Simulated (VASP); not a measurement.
# CdTe in VASP: single point with PBE

Aim: the single point of CdTe with PBE.

Program: VASP 6.6.1. These are calculated values, not measurements. Logs are shortened: lines on timing, memory, paths and dates and some standing lists are left out, and cuts for length are marked.

### Step 1. The cell of the first run

The cell holds a slab with vacuum, 8 atoms: a = 4.680 Å, b = 6.619 Å, c = 21.020 Å, α = 90.00°, β = 90.00°, γ = 90.00°.

### Step 2. Single point, PBE

File INCAR:

```
SYSTEM = CdTe
PREC = Accurate ; ENCUT = 400
EDIFF = 1E-6 ; ISMEAR = 0
SIGMA = 0.03 ; LREAL = .False.
LASPH = .True. ; NELM = 120
ALGO = Normal ; ISIF = 2
LWAVE = .False. ; LCHARG = .True.
LDIPOL = .True. ; IDIPOL = 3
DIPOL = 0.5 0.5 0.500 ; GGA = PE
LELF = .True. ; LVHAR = .True.
LVACPOTAV = .True. ; NBANDS = 46
GGA_COMPAT = .False. ; NELMDL = -8
```

File KPOINTS:

```
regular mesh
0
Gamma
  6 4 1
  0 0 0
```

File POSCAR:

```
CdTe
1.0
    4.6802999941      0.0000000000      0.0000000000
    0.0000000000      6.6189436956      0.0000000000
    0.0000000000      0.0000000000     21.0204590032
Cd Te
4 4
Direct
    0.0000000000      0.0495214479      0.3625173604
    0.5000000000      0.4766306533      0.4351556496
    0.0000000000     -0.0233655269      0.5648446602
    0.5000000000      0.5495235883      0.6374824192
    0.5000000000      0.2459033005      0.3219112085
    0.0000000000      0.7279398176      0.4495591515
    0.5000000000      0.2279423812      0.5504409617
    0.0000000000      0.7459043380      0.6780885889
```

Potentials or basis: VASP PAW PBE potentials, release 64 (Cd, Te).

Launch:

```console
$ cat potpaw_PBE.64/Cd/POTCAR potpaw_PBE.64/Te/POTCAR > POTCAR
$ mpirun -np 1 vasp_std > vasp.out
```

OUTCAR:

```text
SYSTEM = CdTe
   PREC = Accurate
   ENCUT = 400
   EDIFF = 1E-6
   ISMEAR = 0
   LREAL = .False.
   LASPH = .True.
   NELM = 120
   ISIF = 2
   GGA = PE
   NELMDL = -8

 ion  position               nearest neighbor table
   1  0.000  0.050  0.363-   6 2.81   5 2.81   5 2.81
   2  0.500  0.477  0.435-   5 2.83   6 2.89   6 2.89   7 2.93
   3  0.000  0.977  0.565-   8 2.83   7 2.89   7 2.89   6 2.93
   4  0.500  0.550  0.637-   7 2.81   8 2.81   8 2.81
   5  0.500  0.246  0.322-   1 2.81   1 2.81   2 2.83
   6  0.000  0.728  0.450-   1 2.81   2 2.89   2 2.89   3 2.93
   7  0.500  0.228  0.550-   4 2.81   3 2.89   3 2.89   2 2.93
   8  0.000  0.746  0.678-   4 2.81   4 2.81   3 2.83

  LATTYP: Found a simple orthorhombic cell.
 ALAT       =     4.6802999941
 B/A-ratio  =     1.4142135555
 C/A-ratio  =     4.4912631732

  Lattice vectors:

 A1 = (   4.6802999941,   0.0000000000,   0.0000000000)
 A2 = (   0.0000000000,   6.6189436956,   0.0000000000)
 A3 = (   0.0000000000,   0.0000000000,  21.0204590032)

Analysis of symmetry for initial positions (statically):
=====================================================================
 Subroutine PRICEL returns:
 Original cell was already a primitive cell.

 Routine SETGRP: Setting up the symmetry group for a
 simple orthorhombic supercell.

 Subroutine GETGRP returns: Found  4 space group operations
 (whereof  2 operations were pure point group operations)
 out of a pool of  8 trial point group operations.

The static configuration has the point symmetry C_1h.
 The point group associated with its full space group is C_2v.

Analysis of symmetry for dynamics (positions and initial velocities):
=====================================================================
 Subroutine PRICEL returns:
 Original cell was already a primitive cell.

 Routine SETGRP: Setting up the symmetry group for a
 simple orthorhombic supercell.

 Subroutine GETGRP returns: Found  4 space group operations
 (whereof  2 operations were pure point group operations)
 out of a pool of  8 trial point group operations.

The dynamic configuration has the point symmetry C_1h.
 The point group associated with its full space group is C_2v.

 Subroutine INISYM returns: Found  4 space group operations
[... 102 lines left out ...]
   ISIF   =      2    stress and relaxation
   ISYM   =      2    0-nonsym 1-usesym 2-fastsym
   POTIM  = 0.5000    time-step for ionic-motion
   TEBEG  =    0.0;   TEEND  =   0.0 temperature during run
   PSTRESS=    0.0 pullay stress
   NELECT =      72.0000    total number of electrons
   NUPDOWN=      -1.0000    fix difference up-down
   EMIN   =  10.00;   EMAX   =-10.00  energy-range for DOS
   EFERMI =   0.00;   METHOD = LEGACY
   ISMEAR =     0;   SIGMA  =   0.03  broadening in eV -4-tet -1-fermi 0-gaus
   EFERMI_NEDOS =   21; number of points for ismear=-14 and -15
   IALGO  =     38    algorithm
   IMIX   =      4    mixing-type and parameters
     AMIX     =   0.40;   BMIX     =  1.00
     AMIX_MAG =   1.60;   BMIX_MAG =  1.00
  volume/ion in A,a.u.               =      81.40       549.30
  Fermi-wavevector in a.u.,A,eV,Ry     =   0.785750  1.484851  8.400269  0.617402
  Thomas-Fermi vector in A             =   1.890149
   LORBIT       =      0    0 simple, 1 ext, 2 COOP (PROOUT), +10 PAW based schemes
   GGA     = PE    functional components
   LHFCALC =     F    Hartree Fock is set to
   AEXX    =    0.0000 exact exchange contribution
   IVDW    =     0    specifies the selected vdW correction
   LEPSILON=     F    determine dielectric tensor
   LRPA    =     F    only Hartree local field effects (RPA)
 non-spin polarized calculation
 Gauss-broadening in eV      SIGMA  =   0.03
  energy-cutoff  :      400.00
  volume of cell :      651.19
 maximum number of plane-waves:     11887
 NGX is ok and might be reduce to    32
   NGX = 15   NGY = 21   NGZ = 69

 dipolmoment           0.000000      0.000000     -0.000001 electrons x Angstroem

 number of electron      71.9999973 magnetization

 dipolmoment           0.000000      0.000000      0.000001 electrons x Angstroem

 Free energy of the ion-electron system (eV)
  ---------------------------------------------------
  ext. energy  EPLUGINS =         0.00000000
  ---------------------------------------------------
  free energy    TOTEN  =       -18.47188516 eV

  energy without entropy =      -18.47188516  energy(sigma->0) =      -18.47188516

 E-fermi :  -2.0164     XC(G=0):  -4.2640

 val. band max:       -2.1652076851   @ k =   0.0000   0.0000   0.0000
 cond. band min:      -0.7857434315   @ k =   0.0000   0.0000   0.0000
 fundamental gap:      1.3794642536
 Fermi energy:        -2.0163593573

 k-point     1 :       0.0000    0.0000    0.0000
  band No.  band energies     occupation
      1     -12.8633      2.00000
      2     -12.6139      2.00000
      3     -12.3717      2.00000
      4     -12.3676      2.00000
      5     -10.2460      2.00000
      6     -10.2418      2.00000
[... 577 lines left out ...]
     45       3.2691      0.00000
     46       3.2692      0.00000

------------------------ aborting loop because EDIFF is reached ----------------------------------------

  FORCE on cell =-STRESS in cart. coord.  units (eV):
  Direction    XX          YY          ZZ          XY          YZ          ZX
  --------------------------------------------------------------------------------------
  -------------------------------------------------------------------------------------
  Total       -1.8298121     -0.9542792     -0.3699314      0.0000000      0.0000000      0.0000000
  in kB       -4.5020727     -2.3479101     -0.9101797      0.0000000      0.0000000      0.0000000
  external PRESSURE =      -2.5867208 kB  Pullay stress =       0.0000000 kB

 VOLUME and BASIS-vectors are now :
 -----------------------------------------------------------------------------
  energy-cutoff  :      400.00
  volume of cell :      651.19
      direct lattice vectors                 reciprocal lattice vectors
     4.680299994  0.000000000  0.000000000     0.213661518  0.000000000  0.000000000
     0.000000000  6.618943696  0.000000000     0.000000000  0.151081509  0.000000000
     0.000000000  0.000000000 21.020459003     0.000000000  0.000000000  0.047572700

 POSITION                                       TOTAL-FORCE (eV/Angst)
 -----------------------------------------------------------------------------------
      0.00000      0.32778      7.62028         0.000000     -0.001290     -0.003052
      2.34015      3.15479      9.14717         0.000000      0.002827      0.004007
      0.00000      6.46429     11.87329         0.000000      0.002827     -0.004007
      2.34015      3.63727     13.40017         0.000000     -0.001290      0.003052
      2.34015      1.62762      6.76672         0.000000      0.006712     -0.021892
      0.00000      4.81819      9.44994         0.000000     -0.008249      0.002175
      2.34015      1.50874     11.57052         0.000000     -0.008249     -0.002175
      0.00000      4.93710     14.25373         0.000000      0.006712      0.021892
 -----------------------------------------------------------------------------------
    total drift:                                0.000000      0.010704     -0.000765

  FREE ENERGIE OF THE ION-ELECTRON SYSTEM (eV)
  ---------------------------------------------------
  free  energy   TOTEN  =       -18.4718851625 eV

  energy  without entropy=      -18.4718851625  energy(sigma->0) =      -18.47188516

 vacuum level on the upper side and lower side of the slab         3.159         3.158
```

OSZICAR:

```text
N       E                     dE             d eps       ncg     rms          rms(c)
DAV:   1     0.469897639597E+03    0.46990E+03   -0.23458E+04  1112   0.977E+02
DAV:   2     0.174637664862E+02   -0.45243E+03   -0.44101E+03  1356   0.255E+02
DAV:   3    -0.187393234034E+02   -0.36203E+02   -0.36019E+02  1270   0.780E+01
DAV:   4    -0.196430204350E+02   -0.90370E+00   -0.90288E+00  1366   0.113E+01
[... 15 lines left out ...]
DAV:  20    -0.184718756899E+02   -0.60056E-05   -0.30987E-07   898   0.206E-03    0.208E-03
DAV:  21    -0.184718820389E+02   -0.63490E-05   -0.45404E-07   832   0.133E-03    0.612E-04
DAV:  22    -0.184718837507E+02   -0.17118E-05   -0.81341E-08   908   0.778E-04    0.345E-04
DAV:  23    -0.184718848790E+02   -0.11283E-05   -0.60193E-08   836   0.700E-04    0.238E-04
DAV:  24    -0.184718851625E+02   -0.28349E-06   -0.16440E-08   838   0.365E-04
   1 F= -.18471885E+02 E0= -.18471885E+02  d E =-.143567E-13
```

Run time: 8.2 min. Hardware: 1 thread of Oxide Virtual Turin-like, shared host; peak memory 0.52 GiB.

Results:

| Quantity | Value |
| --- | --- |
| Free energy | -18.4719 eV |
| Largest force | 0.023 eV/Å |
| Band gap on the k mesh | 1.38 eV |

Forces in eV/Å, atoms in the order of the input:
```
Cd   0.000 -0.001 -0.003
Cd   0.000  0.003  0.004
Cd   0.000  0.003 -0.004
Cd   0.000 -0.001  0.003
Te   0.000  0.007 -0.022
Te   0.000 -0.008  0.002
Te   0.000 -0.008 -0.002
Te   0.000  0.007  0.022
```

Caveat: spin-orbit coupling is left out, which moves the levels of the heavy elements.
